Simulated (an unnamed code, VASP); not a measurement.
# AgI: VASP beside the unnamed code

Contents of INCAR:

```
  PREC = Accurate
  ENCUT = 500
  EDIFF = 1E-6
  ISMEAR = 0
  SIGMA = 0.01
  LREAL = False
  LASPH = True
  NELM = 200
  ALGO = Normal
  ISIF = 2
  LWAVE = False
  LCHARG = False
  MAGMOM = 0 0 0 0 0 0
  LORBIT = 11
  LSORBIT = True
  GGA_COMPAT = False
  LORBMOM = True
  LMAXMIX = 4
  GGA = PE
  NBANDS = 30
```

The input KPOINTS:

```
Automatic mesh
0
Gamma
  8 8 8
```

POSCAR

```
AgI
1.0
   -2.3243249430      2.3243249430      3.2907521190
    2.3243249430     -2.3243249430      3.2907521190
    2.3243249430      2.3243249430     -3.2907521190
Ag I
1 1
Direct
    0.2500000000      0.7500000000      0.5000000000
    0.0000000000      0.0000000000      0.0000000000
```

Input for the unnamed code:

```yaml
crystal:
  lattice:
    - [-2.324324943, 2.324324943, 3.290752119]
    - [2.324324943, -2.324324943, 3.290752119]
    - [2.324324943, 2.324324943, -3.290752119]
  atoms:
    - { symbol: Ag, position: [0.25, 0.75, 0.5] }
    - { symbol: I, position: [0.0, 0.0, 0.0] }
kpoints:
  mp_grid: { grid: [8, 8, 8] }
  band_path:
    path:
      - [0.0, 0.0, 0.0]
      - [0.0, 0.0, 0.5]
      - [0.25, 0.25, 0.25]
      - [0.0, 0.5, 0.0]
      - [0.5, 0.5, -0.5]
      - [0.3747220829, 0.6252779171, -0.3747220829]
      - [-0.3747220829, 0.3747220829, 0.3747220829]
      - [-0.2494441657, 0.2494441657, 0.5]
      - [0.5, 0.5, -0.2494441657]
    npoints: 1
hamiltonian:
  xc: pbe
scf:
  occupations: { method: fixed }
  n_extra_bands: 8
magnetization:
  noncollinear: true
  spin_orbit: true
output:
  forces: true
  stress: true
  eigenvalues: true
```

Alike in both runs: task single point; functional PBE; k mesh 8 × 8 × 8; non-collinear spin, spin-orbit coupling.

|  | VASP | unnamed code |
| --- | --- | --- |
| version | VASP 6.6.1 | unnamed code |
| potentials or method | VASP PAW PBE potentials, release 64 (Ag, I) | plane waves, PAW |
| plane-wave cutoff (eV) | 500 | 420 |
| occupations | gaussian, width 0.01 eV | fixed |
| valence electrons in the cell | 18 | 36 |

The unnamed code gave:

* pressure (GPa): 0.7

**Question.** What did VASP give for the same quantities?

**Answer.** Pressure (GPa): 0.6.

VASP's potentials hold 18 valence electrons a cell and the unnamed code's 36, so a difference there can come from the potentials and not from the codes.

Run times:

- unnamed code: 14 s of wall time on 2 threads of an Intel Xeon 6975P-C (Granite Rapids), started by `dft run input.yaml --threads 2 --pin off --max-ram 2211MiB --backend cpu --events-out ev --progress --plain --runs-dir out`.

Each run was timed once on a shared host, so it is rough. A run may also have computed things that aren't shown. The unnamed code was a development build.
